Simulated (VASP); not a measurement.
# LiSi54 (a cell with a defect) in VASP: a series of runs, part 2 of 2

VASP 6.6.1. The steps go on from the part before.

## 3. Single point, PBE, collinear spin (with an interstitial atom, then relaxed in part)

The input, INCAR:

```
SYSTEM = LiSi54
PREC = Accurate
ENCUT = 520
EDIFF = 1E-6
ISMEAR = 0
SIGMA = 0.01
LREAL = Auto
LASPH = .True.
NELM = 150
ALGO = Normal
ISIF = 2
LWAVE = .False.
LCHARG = .True.
ISPIN = 2
MAGMOM = 0 0 0 0 0 0 0 0 0.091 0 0 0 0 0 0 0 0 0 0 0 0.091 0 0 0 0.091 0 0.091 0 0 0.091 0 0 0 0.091 0 0.091 0 0 0 0 0 0 0 0 0 0.091 0 0.091 0 0 0 0.091 0 0 0.091
LORBIT = 11
GGA = PE
LELF = .True.
LVHAR = .True.
NBANDS = 146
LUSENCCL = .False.
```

The input, KPOINTS:

```
regular mesh
0
Gamma
  2 2 2
  0 0 0
```

The input, POSCAR:

```
LiSi54
1.0
    8.2051406440      0.0000000000      8.2051406440
    8.2051406440      8.2051406440      0.0000000000
    0.0000000000      8.2051406440      8.2051406440
Si Li
54 1
Direct
    0.2498900801      0.2499302913      0.2497034291
    0.2500918618      0.5822380851      0.2498878310
    0.2502283513      0.9172471749      0.2497346416
    0.5823732126      0.2499127708      0.2499217731
    0.5832610876      0.5830005414      0.2501601827
    0.5827770586      0.9171153744      0.2495431265
    0.9172403795      0.2499258097      0.2499556575
    0.9173977375      0.5822552037      0.2496608878
    0.9139723821      0.9137134831      0.2580975859
    0.2500345056      0.2500358782      0.5822208779
    0.2503080296      0.5829249134      0.5831039248
    0.2502482769      0.9172028081      0.5819984091
    0.5829282396      0.2502341501      0.5830767672
    0.5832311340      0.5831425605      0.5828708131
    0.5821852017      0.9174771480      0.5822247695
    0.9173539700      0.2501266673      0.5816960119
    0.9175975905      0.5823945953      0.5819548037
    0.9177200459      0.9174579818      0.5824491469
    0.2499537260      0.2498299843      0.9170479012
    0.2501767894      0.5822432695      0.9169434437
    0.2581720703      0.9137337662      0.9136059336
    0.5823228123      0.2499759459      0.9170558282
    0.5823206882      0.5818972657      0.9174843885
    0.5820121178      0.9175813234      0.9175485576
    0.9135492076      0.2578582423      0.9138404499
    0.9176805065      0.5818566807      0.9174279048
    0.9141606897      0.9140848878      0.9130623277
    0.1667135483      0.1665357297      0.1666583795
    0.1668400250      0.4994699996      0.1665359849
    0.1677784842      0.8320452889      0.1674672153
    0.4995639051      0.1665928896      0.1665469973
    0.5001074555      0.4997187450      0.1669776228
    0.5001324001      0.8325076843      0.1669032226
    0.8320973915      0.1675784314      0.1676211593
    0.8326773189      0.4997898220      0.1668366682
    0.8326471476      0.8321301957      0.1670694029
    0.1667112616      0.1667110074      0.4992893037
    0.1670866780      0.4998663970      0.4996970757
    0.1671275173      0.8326317673      0.4996849491
    0.4998536187      0.1669776901      0.4997794036
    0.4998517829      0.4997633828      0.4999837341
    0.5003994520      0.8326246154      0.4994281216
    0.8327253767      0.1668340895      0.4998237450
    0.8328759347      0.5001412636      0.4994661754
    0.8313159244      0.8313611690      0.5056147451
    0.1673782431      0.1674910811      0.8320684744
    0.1672886280      0.4996631883      0.8325241829
    0.1677357013      0.8321784710      0.8318197452
    0.4997229508      0.1671421782      0.8326489167
    0.4999855598      0.4997708485      0.8323960307
    0.5055996160      0.8309327462      0.8314296333
    0.8322812023      0.1677853577      0.8315468801
    0.8313135312      0.5053224113      0.8312586046
    0.8312298539      0.8309290817      0.8317036013
   -0.0002478199     -0.0005858299      0.0002654132
```

Potentials or basis: VASP PAW PBE potentials, release 64 (Si, Li_sv).

Started as:

```console
> cat potpaw_PBE.64/Si/POTCAR potpaw_PBE.64/Li_sv/POTCAR > POTCAR
> mpirun -np 1 vasp_std > vasp.out
```

It took 14 min on 1 × NVIDIA H100 80GB with 1 thread of AMD EPYC 7R13 (Zen 3), shared host; peak memory 3.1 GiB.

The run converged. Its results:

- Free energy: -293.9408 eV
- Largest force: 0.027 eV/Å
- Net moment: 0.05 μB per cell
- Valence electrons inside the program's atomic spheres: Si 1.68, 1.67 (each value once); Li 2.11

Forces on the atoms (eV/Å):
```
Si   0.000 -0.013  0.004
Si   0.006 -0.003  0.003
Si  -0.015 -0.005  0.006
Si  -0.007 -0.002 -0.004
Si  -0.018  0.000  0.000
Si  -0.003  0.003  0.000
Si  -0.002 -0.004  0.001
Si   0.004  0.002 -0.008
Si  -0.018  0.007  0.010
Si  -0.010 -0.006 -0.009
Si   0.004 -0.007 -0.018
Si   0.005 -0.014 -0.002
Si   0.002 -0.017  0.006
Si   0.004 -0.012  0.000
Si   0.003 -0.002  0.003
Si   0.001  0.016  0.003
Si  -0.012 -0.005  0.010
Si  -0.016 -0.009 -0.009
Si  -0.010  0.011  0.006
Si  -0.007  0.007  0.000
Si   0.002  0.001  0.007
Si   0.001 -0.002  0.006
Si  -0.006  0.004  0.000
Si   0.003 -0.014  0.003
Si   0.021  0.011 -0.002
Si   0.003  0.002  0.005
Si  -0.027  0.000 -0.003
Si   0.013  0.002 -0.011
Si   0.004 -0.010 -0.009
Si   0.007  0.005  0.001
Si   0.004  0.000 -0.005
Si  -0.003  0.006 -0.011
Si   0.000  0.013 -0.004
Si   0.003 -0.011  0.002
Si   0.007  0.001  0.017
Si  -0.006  0.009  0.001
Si   0.002 -0.004  0.008
Si   0.004  0.011  0.008
Si   0.008  0.004  0.014
Si  -0.001  0.009  0.012
Si   0.017 -0.008 -0.007
Si  -0.012  0.015 -0.013
Si   0.000  0.013 -0.010
Si  -0.012 -0.003  0.001
Si   0.015  0.001 -0.004
Si   0.008 -0.001  0.008
Si  -0.007  0.015 -0.003
Si   0.003 -0.010  0.007
Si  -0.004 -0.013  0.003
Si   0.001  0.009  0.006
Si   0.016  0.011 -0.013
Si  -0.015  0.003  0.001
Si   0.008 -0.012  0.003
Si   0.021 -0.002 -0.015
Li   0.011 -0.003 -0.004
```

Levels at points of the mesh, in eV from the Fermi level:
Spin up:
| k point | band 105 | band 106 | band 107 | band 108 | band 109 | band 110 | band 111 | band 112 | band 113 | band 114 |
| --- | --- | --- | --- | --- | --- | --- | --- | --- | --- | --- |
| (0.00, 0.00, 0.00) | -1.69 | -1.69 | -0.74 | -0.73 | -0.73 | 0.00 | 0.00 | 0.01 | 0.01 | 0.01 |
| (0.50, 0.00, 0.00) | -1.91 | -1.19 | -1.19 | -1.17 | -1.17 | 0.30 | 0.30 | 0.32 | 0.36 | 0.37 |
| (0.00, 0.50, 0.00) | -1.91 | -1.19 | -1.19 | -1.17 | -1.17 | 0.30 | 0.30 | 0.32 | 0.36 | 0.37 |
| (0.00, 0.00, 0.50) | -1.91 | -1.19 | -1.19 | -1.17 | -1.16 | 0.30 | 0.31 | 0.32 | 0.36 | 0.37 |
| (0.50, 0.50, 0.50) | -1.91 | -1.19 | -1.19 | -1.17 | -1.17 | 0.30 | 0.30 | 0.32 | 0.36 | 0.36 |
| (0.50, 0.50, 0.00) | -1.90 | -1.30 | -1.30 | -1.29 | -1.28 | -0.02 | 0.02 | 0.89 | 0.98 | 1.19 |
| (0.00, 0.50, 0.50) | -1.90 | -1.30 | -1.30 | -1.29 | -1.28 | -0.02 | 0.02 | 0.89 | 0.98 | 1.19 |
| (0.50, 0.00, 0.50) | -1.90 | -1.30 | -1.30 | -1.29 | -1.28 | -0.02 | 0.02 | 0.89 | 0.98 | 1.19 |
Spin down:
```tsv
k point	band 106	band 107	band 108	band 109	band 110	band 111	band 112	band 113
(0.00, 0.00, 0.00)	-1.69	-0.74	-0.73	-0.73	0.00	0.01	0.01	0.01
(0.50, 0.00, 0.00)	-1.19	-1.19	-1.17	-1.16	0.31	0.31	0.32	0.36
(0.00, 0.50, 0.00)	-1.19	-1.19	-1.17	-1.17	0.30	0.31	0.32	0.36
(0.00, 0.00, 0.50)	-1.19	-1.19	-1.17	-1.16	0.30	0.31	0.32	0.36
(0.50, 0.50, 0.50)	-1.19	-1.19	-1.17	-1.16	0.30	0.31	0.32	0.36
(0.50, 0.50, 0.00)	-1.30	-1.29	-1.29	-1.28	-0.02	0.02	0.89	0.98
(0.00, 0.50, 0.50)	-1.30	-1.30	-1.29	-1.28	-0.02	0.02	0.89	0.98
(0.50, 0.00, 0.50)	-1.30	-1.30	-1.29	-1.28	-0.02	0.02	0.89	0.98
```

Caveat: the cell differs from its parent crystal (with an interstitial atom, then relaxed in part); the cutoff is under 1.25 times the usual one of these potentials, so pressure, stress and relaxed cells hold a basis-set (Pulay) error.

## 4. Relaxation of the atoms, PBE (with an interstitial atom)

The input, INCAR:

```
SYSTEM = LiSi54
PREC = Accurate
ENCUT = 520
EDIFF = 1E-7
ISMEAR = 0
SIGMA = 0.01
LREAL = Auto
LASPH = .TRUE.
NELM = 60
ALGO = Normal
ISIF = 2
LWAVE = .FALSE.
LCHARG = .FALSE.
GGA = PE
IBRION = 2
NSW = 65
EDIFFG = -0.025
NELECT = 218.0
LUSENCCL = .FALSE.
```

The input, KPOINTS:

```
Automatic mesh
0
G
  2 2 2
  0 0 0
```

Edit POSCAR of step 3 so:

```diff
@@ -16,3 +16,3 @@
     0.9173977375      0.5822552037      0.2496608878
-    0.9139723821      0.9137134831      0.2580975859
+    0.9155045510      0.9132189254      0.2570972679
     0.2500345056      0.2500358782      0.5822208779
@@ -28,3 +28,3 @@
     0.2501767894      0.5822432695      0.9169434437
-    0.2581720703      0.9137337662      0.9136059336
+    0.2574244116      0.9144926723      0.9125832785
     0.5823228123      0.2499759459      0.9170558282
@@ -32,8 +32,8 @@
     0.5820121178      0.9175813234      0.9175485576
-    0.9135492076      0.2578582423      0.9138404499
+    0.9091742188      0.2585022479      0.9148486489
     0.9176805065      0.5818566807      0.9174279048
-    0.9141606897      0.9140848878      0.9130623277
+    0.9184846733      0.9160609484      0.9097747950
     0.1667135483      0.1665357297      0.1666583795
     0.1668400250      0.4994699996      0.1665359849
-    0.1677784842      0.8320452889      0.1674672153
+    0.1717858904      0.8304421327      0.1664045989
     0.4995639051      0.1665928896      0.1665469973
@@ -41,5 +41,5 @@
     0.5001324001      0.8325076843      0.1669032226
-    0.8320973915      0.1675784314      0.1676211593
+    0.8298504088      0.1695574485      0.1678633446
     0.8326773189      0.4997898220      0.1668366682
-    0.8326471476      0.8321301957      0.1670694029
+    0.8324091370      0.8284455805      0.1658871145
     0.1667112616      0.1667110074      0.4992893037
@@ -53,5 +53,5 @@
     0.8313159244      0.8313611690      0.5056147451
-    0.1673782431      0.1674910811      0.8320684744
+    0.1654724757      0.1671383200      0.8350752225
     0.1672886280      0.4996631883      0.8325241829
-    0.1677357013      0.8321784710      0.8318197452
+    0.1677635813      0.8324551843      0.8329486994
     0.4997229508      0.1671421782      0.8326489167
@@ -59,5 +59,5 @@
     0.5055996160      0.8309327462      0.8314296333
-    0.8322812023      0.1677853577      0.8315468801
+    0.8315980880      0.1659360981      0.8285406467
     0.8313135312      0.5053224113      0.8312586046
     0.8312298539      0.8309290817      0.8317036013
-   -0.0002478199     -0.0005858299      0.0002654132
+   -0.0005486036     -0.0014442314      0.0010377997
```

Started as:

```console
> cat potpaw_PBE.64/Si/POTCAR potpaw_PBE.64/Li_sv/POTCAR > POTCAR
> mpirun -np 1 vasp_std > vasp.out
```

Wall time 21 min (1 × NVIDIA H100 80GB with 1 thread of AMD EPYC 7R13 (Zen 3), shared host); peak memory 2.4 GiB.

Results (log left out):

| Item | Value |
| --- | --- |
| Free energy | -300.3245 eV |
| Energy gained by relaxing | 1.4 meV/atom |
| Ionic steps | 9 |
| Largest force after relaxing | 0.021 eV/Å |

Forces in eV/Å, atoms in the order of the input:
```
Si   0.004 -0.013 -0.005
Si  -0.003 -0.007 -0.001
Si  -0.003 -0.002  0.001
Si   0.005 -0.007 -0.010
Si  -0.008 -0.009  0.001
Si  -0.012  0.007 -0.008
Si   0.005  0.008  0.013
Si  -0.008  0.003  0.006
Si  -0.002  0.002 -0.004
Si   0.002 -0.011  0.003
Si  -0.003  0.001  0.000
Si  -0.015 -0.006  0.001
Si  -0.003 -0.003  0.003
Si  -0.002 -0.007  0.004
Si  -0.014 -0.001 -0.001
Si  -0.017  0.004  0.005
Si  -0.010 -0.011 -0.007
Si   0.002  0.004  0.013
Si   0.000 -0.005  0.005
Si  -0.002 -0.008 -0.004
Si  -0.011 -0.009  0.000
Si   0.002  0.005  0.009
Si  -0.013 -0.003  0.004
Si  -0.005 -0.014  0.002
Si   0.008 -0.018  0.001
Si   0.003  0.007 -0.002
Si  -0.010  0.004  0.004
Si   0.001  0.008 -0.003
Si   0.006 -0.004  0.002
Si   0.007 -0.002 -0.001
Si  -0.005  0.006 -0.019
Si   0.011  0.008 -0.004
Si   0.006 -0.011 -0.005
Si   0.013  0.014  0.007
Si   0.003 -0.002 -0.014
Si  -0.001 -0.006 -0.002
Si   0.000  0.001 -0.001
Si   0.002  0.002 -0.002
Si   0.008  0.011  0.004
Si   0.007  0.001 -0.002
Si   0.006 -0.005 -0.002
Si  -0.004  0.015  0.000
Si   0.000  0.009  0.000
Si  -0.002  0.003  0.007
Si   0.004 -0.001 -0.009
Si   0.012 -0.007  0.001
Si   0.009  0.011  0.001
Si  -0.004  0.001 -0.003
Si   0.018 -0.004  0.010
Si  -0.001  0.006 -0.005
Si   0.001  0.008  0.006
Si   0.016  0.011  0.001
Si   0.001  0.002  0.009
Si  -0.003  0.015 -0.008
Li  -0.001  0.000 -0.002
```

The path:
```csv
step,energy change (eV),largest force (eV/Å),pressure (GPa)
1,0.0000,0.8096,-0.93
2,-0.0625,0.1635,-0.94
3,-0.0626,0.1827,-0.94
4,-0.0699,0.0986,-0.94
5,-0.0714,0.0672,-0.95
6,-0.0732,0.0432,-0.95
7,-0.0734,0.0428,-0.95
8,-0.0744,0.0258,-0.95
9,-0.0746,0.0211,-0.95
```

Final structure:
```
Si Li
1.0
     8.20514    0.00000    8.20514
     8.20514    8.20514    0.00000
     0.00000    8.20514    8.20514
Si Li
54 1
Direct
  0.25009 0.24967 0.24975
  0.25022 0.58202 0.24998
  0.25026 0.91713 0.24991
  0.58190 0.24973 0.25040
  0.58316 0.58294 0.25021
  0.58290 0.91704 0.24943
  0.91715 0.24965 0.24960
  0.91759 0.58201 0.24949
  0.91420 0.91336 0.25770
  0.24958 0.25006 0.58246
  0.25040 0.58295 0.58295
  0.25062 0.91726 0.58159
  0.58297 0.25025 0.58296
  0.58322 0.58309 0.58277
  0.58239 0.91762 0.58184
  0.91735 0.25023 0.58143
  0.91771 0.58207 0.58202
  0.91778 0.91759 0.58171
  0.24951 0.25005 0.91731
  0.25031 0.58205 0.91702
  0.25799 0.91412 0.91369
  0.58200 0.24986 0.91685
  0.58201 0.58229 0.91744
  0.58230 0.91758 0.91751
  0.91285 0.25781 0.91399
  0.91768 0.58170 0.91751
  0.91453 0.91361 0.91301
  0.16665 0.16651 0.16668
  0.16696 0.49927 0.16649
  0.16797 0.83187 0.16757
  0.49981 0.16642 0.16640
  0.50005 0.49954 0.16707
  0.50005 0.83248 0.16708
  0.83170 0.16714 0.16769
  0.83276 0.49946 0.16708
  0.83266 0.83182 0.16698
  0.16677 0.16665 0.49925
  0.16719 0.49980 0.49979
  0.16734 0.83248 0.49968
  0.49945 0.16705 0.50016
  0.49991 0.49979 0.49981
  0.50050 0.83257 0.49920
  0.83262 0.16708 0.49942
  0.83278 0.50006 0.49931
  0.83151 0.83113 0.50541
  0.16678 0.16791 0.83235
  0.16718 0.49974 0.83250
  0.16837 0.83198 0.83152
  0.49926 0.16706 0.83255
  0.50016 0.49968 0.83233
  0.50569 0.83143 0.83102
  0.83191 0.16737 0.83142
  0.83109 0.50550 0.83114
  0.83165 0.83088 0.83091
  0.99995 0.99968 0.99956
```

Levels at points of the mesh, in eV from the Fermi level:
| k point | band 106 | band 107 | band 108 | band 109 | band 110 | band 111 | band 112 | band 113 |
| --- | --- | --- | --- | --- | --- | --- | --- | --- |
| (0.00, 0.00, 0.00) | -1.07 | -0.11 | -0.11 | -0.11 | 0.64 | 0.64 | 0.64 | 0.64 |
| (0.50, 0.00, 0.00) | -0.57 | -0.57 | -0.54 | -0.54 | 0.93 | 0.94 | 0.95 | 0.99 |
| (0.00, 0.50, 0.00) | -0.57 | -0.57 | -0.54 | -0.54 | 0.93 | 0.94 | 0.95 | 0.99 |
| (0.00, 0.00, 0.50) | -0.57 | -0.57 | -0.54 | -0.54 | 0.93 | 0.94 | 0.95 | 0.99 |
| (0.50, 0.50, 0.50) | -0.57 | -0.57 | -0.54 | -0.54 | 0.93 | 0.94 | 0.95 | 0.99 |
| (0.50, 0.50, 0.00) | -0.68 | -0.67 | -0.67 | -0.66 | 0.61 | 0.65 | 1.51 | 1.60 |
| (0.00, 0.50, 0.50) | -0.68 | -0.67 | -0.67 | -0.66 | 0.61 | 0.65 | 1.51 | 1.61 |
| (0.50, 0.00, 0.50) | -0.68 | -0.67 | -0.67 | -0.66 | 0.61 | 0.65 | 1.51 | 1.61 |

Caveat: the cell carries a net charge on a neutralising background, which shifts energy and pressure; the cell differs from its parent crystal (with an interstitial atom); the cell is charged against a uniform background, so pressure and absolute levels hang on convention; the cutoff is under 1.25 times the usual one of these potentials, so pressure, stress and relaxed cells hold a basis-set (Pulay) error.
